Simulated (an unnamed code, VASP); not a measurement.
**C: VASP beside the unnamed code**

```
C
1.0
     0.00000    1.76580    1.76580
     1.76580    0.00000    1.76580
     1.76580    1.76580    0.00000
C
2
Direct
  0.00000 0.00000 0.00000
  0.25000 0.25000 0.25000
```

Alike in both runs: functional LDA; k mesh 10 × 10 × 10; occupations gaussian, width 0.1 eV; no spin polarisation.

The unnamed code relaxed the structure, and its values are those at the end. VASP's run is a single point on that final structure, the one shown.

|  | VASP | unnamed code |
| --- | --- | --- |
| version | VASP 6.6.1 | unnamed code |
| potentials or method | VASP PAW LDA potentials, release 64 (C), cutoff 600 eV | scalar-relativistic, plane waves, PAW |
| valence electrons in the cell | 8 | 8 |

```tsv
	VASP	unnamed code	unnamed code less VASP
gap on the k mesh at the Fermi level (eV)	4.20	4.21	+0.007
least direct gap on the mesh (eV)	5.63	5.62	-0.004
pressure (GPa)	0.9	-0.1	-0.95
```

LDA's correlation is that of Perdew and Zunger in VASP and of Perdew and Wang (1992) in the unnamed code.

Time and hardware:

- unnamed code: 0.51 s of wall time on 2 threads of an AMD EPYC 9R45 (Zen 5), started by `dft run input.yaml --threads 2 --pin off --max-ram 5120MiB --backend cpu --events-out ev --progress --plain --runs-dir out`.

Each time is that of a single run on a shared host, so it is rough. The unnamed code's time covers its whole relaxation, of 4 steps. The unnamed code was a development build. These times show the scale of the cost.
